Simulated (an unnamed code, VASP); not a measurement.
**MnS: VASP beside the unnamed code**

The input POSCAR:

```
MnS
1.0
    0.0000000000      2.6045000000      2.6045000000
    2.6045000000      0.0000000000      2.6045000000
    2.6045000000      2.6045000000      0.0000000000
Mn S
1 1
Direct
    0.0000000000      0.0000000000      0.0000000000
    0.5000000000      0.5000000000      0.5000000000
```

INCAR.step1

```
SYSTEM = MnS
  PREC = Accurate
  ENCUT = 520
  ISMEAR = -1
  SIGMA = 0.05
  LREAL = .FALSE.
  LASPH = .TRUE.
  NELM = 150
  ISPIN = 2
  MAGMOM = 4 0
  LMAXMIX = 4
  NBANDS = 20
  GGA = PE
  ALGO = Normal
  EDIFF = 1E-4
  LWAVE = .TRUE.
  LCHARG = .FALSE.
```

File INCAR.step2:

```
SYSTEM = MnS
  PREC = Accurate
  ENCUT = 520
  EDIFF = 1E-6
  ISMEAR = -1
  SIGMA = 0.05
  LREAL = .FALSE.
  LASPH = .TRUE.
  NELM = 150
  ALGO = Normal
  ISIF = 2
  LWAVE = .FALSE.
  LCHARG = .FALSE.
  ISPIN = 2
  MAGMOM = 4 0
  LORBIT = 11
  LMAXMIX = 4
  METAGGA = R2SCAN
  LMIXTAU = .TRUE.
  NBANDS = 20
  ISTART = 1
```

Contents of KPOINTS:

```
Automatic mesh
0
G
  9 9 9
  0 0 0
```

The input input.yaml:

```yaml
crystal:
  lattice:
    - [0.0, 2.6045, 2.6045]
    - [2.6045, 0.0, 2.6045]
    - [2.6045, 2.6045, 0.0]
  atoms:
    - { symbol: Mn, position: [0.0, 0.0, 0.0], spin: 4.0 }
    - { symbol: S, position: [0.5, 0.5, 0.5] }
hamiltonian:
  xc: r2scan
  pseudopotentials: { kind: paw }
magnetization:
  spin_polarized: true
kpoints:
  mp_grid: { grid: [9, 9, 9] }
  band_path:
    path:
      - [[0.0, 0.0, 0.0], [0.5, 0.0, 0.5], [0.5, 0.25, 0.75], [0.375, 0.375, 0.75], [0.0, 0.0, 0.0], [0.5, 0.5, 0.5], [0.625, 0.25, 0.625], [0.5, 0.25, 0.75], [0.5, 0.5, 0.5], [0.375, 0.375, 0.75]]
      - [[0.625, 0.25, 0.625], [0.5, 0.0, 0.5]]
    npoints: 14
scf:
  occupations: { method: fermi_dirac, width: 0.05 }
  n_extra_bands: 6
output:
  forces: true
  stress: true
  eigenvalues: true
  fatbands: false
```

Alike in both runs: functional r2SCAN; k mesh 9 × 9 × 9; occupations fermi-dirac, width 0.05 eV; collinear spin.

|  | VASP | unnamed code |
| --- | --- | --- |
| version | VASP 6.6.1 | unnamed code |
| potentials or method | VASP PAW PBE potentials, release 64 (Mn_pv, S) | unnamed-code PAW |
| plane-wave cutoff (eV) | 520 | 500 |
| valence electrons in the cell | 19 | 21 |
| task | single point | band structure |

VASP gave:

```
gap on the k mesh at the Fermi level (eV)                     : none
pressure (GPa)                                                : 0.4
net moment per atom (μB)                                      : 2.49
size of the moment on the site where the two differ most (μB) : 4.50
```

Problem. Which values does the unnamed code return?

Solution. gap on the k mesh at the Fermi level (eV): none; pressure (GPa): 0.5; net moment per atom (μB): 2.49; size of the moment on the site where the two differ most (μB): 4.45.

VASP's potentials were made for PBE, not for r2SCAN. Site moments also hang on the region over which each program counts them. A gap of «none» marks a metal or a gap that the smearing closes. The functional is the same, so the differences come from potentials, cutoffs and numerics. VASP's potentials hold 19 valence electrons a cell and the unnamed code's 21, so a difference there can come from the potentials and not from the codes.

Noted on the unnamed code's run: the magnetic or orbital state may not be the lowest.

Cost of the runs:

- unnamed code: 9.9 s of wall time on 2 threads of an Arm Neoverse V1, started by `dft run input.yaml --threads 2 --pin off --max-ram 5632MiB --backend cpu --events-out ev --progress --plain --runs-dir out`.

Each run was timed once on a host shared with other jobs, which can slow it. A run may also have computed things that aren't shown. The unnamed code was a development build. These times show the scale of the cost.
